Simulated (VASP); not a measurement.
Write the native input for VASP 6.6.1 that does the following.

- Task: G0W0 quasiparticle levels
- Functional: PBE
- Potentials or basis: VASP PAW PBE potentials, release 64 (Mg_GW, F_GW)
- Cutoff: 500 eV
- k mesh: 6 × 6 × 6
- Occupations: gaussian, width 0.01 eV
- Spin: no spin polarisation
- Dipole correction: no
- GW scheme: G0W0
- GW iterations: 1
- Cutoff of the response function: 150
- Frequency points: 96
- Empty bands: 39
- Further INCAR settings: ALGO = EVGW0; EDIFF = 1e-08; NBANDS = 47

Crystal: MgF2.

```xyz
3
Lattice="0.0000 2.4613 2.4613 2.4613 0.0000 2.4613 2.4613 2.4613 0.0000" Properties=species:S:1:pos:R:3 pbc="T T T"
Mg    0.0000    0.0000    0.0000
F     1.2307    1.2307    1.2307
F     3.6920    3.6920    3.6920
```

The input as run:

POSCAR

```
MgF2
1.0
    0.0000000000      2.4613375094      2.4613375094
    2.4613375094      0.0000000000      2.4613375094
    2.4613375094      2.4613375094      0.0000000000
Mg F
1 2
Direct
    0.0000000000      0.0000000000      0.0000000000
    0.2500000000      0.2500000000      0.2500000000
    0.7500000000      0.7500000000      0.7500000000
```

INCAR.step1

```
PREC = Accurate
ENCUT = 500
EDIFF = 1E-8
ISMEAR = 0
SIGMA = 0.01
LREAL = F
LASPH = T
NELM = 60
ALGO = Normal
LWAVE = T
LCHARG = F
GGA = PE
```

INCAR.step2

```
PREC = Accurate
ENCUT = 500
EDIFF = 1E-8
ISMEAR = 0
SIGMA = 0.01
LREAL = F
LASPH = T
NELM = 1
ALGO = Exact
LWAVE = T
LCHARG = F
GGA = PE
NBANDS = 47
LOPTICS = T
ISTART = 1
```

INCAR.step3

```
PREC = Accurate
ENCUT = 500
EDIFF = 1E-8
ISMEAR = 0
SIGMA = 0.01
LREAL = F
LASPH = T
ALGO = EVGW0
LWAVE = F
LCHARG = F
GGA = PE
NELMGW = 1
NBANDS = 47
ENCUTGW = 150.0
NOMEGA = 96
PRECFOCK = Fast
ISTART = 1
NBANDSGW = 16
OMEGAMAX = 20
```

KPOINTS

```
regular mesh
0
Gamma
  6 6 6
```

Potentials or basis: VASP PAW PBE potentials, release 64 (Mg_GW, F_GW).

Command:

```sh
$ cat potpaw_PBE.64/Mg_GW/POTCAR potpaw_PBE.64/F_GW/POTCAR > POTCAR
$ cp INCAR.step1 INCAR
$ mpirun -np 1 vasp_std > vasp.out
$ cp INCAR.step2 INCAR
$ mpirun -np 1 vasp_std > vasp.out
$ cp INCAR.step3 INCAR
$ mpirun -np 1 vasp_std > vasp.out
```

It gave:

```yaml
Quasiparticle_gap: 10.33 eV
Least_direct_quasiparticle_gap: 11.12 eV
Band_gap_of_the_starting_levels_on_the_mesh: 6.46 eV
Least_direct_gap_of_the_starting_levels_on_the_mesh: 7.14 eV
```

Caveat: the k points lie up to 0.37 Å⁻¹ apart; bands, screening cutoff and mesh are small and nothing is extrapolated, so the quasiparticle values aren't converged; the structure was generated, so it needn't be the stable form of MgF2.

Wall time 5.7 min on 1 thread of Intel(R) Xeon(R) Platinum 8259CL CPU @ 2.50GHz (Skylake/Cascade Lake) (shared host), peak memory 0.37 GiB.
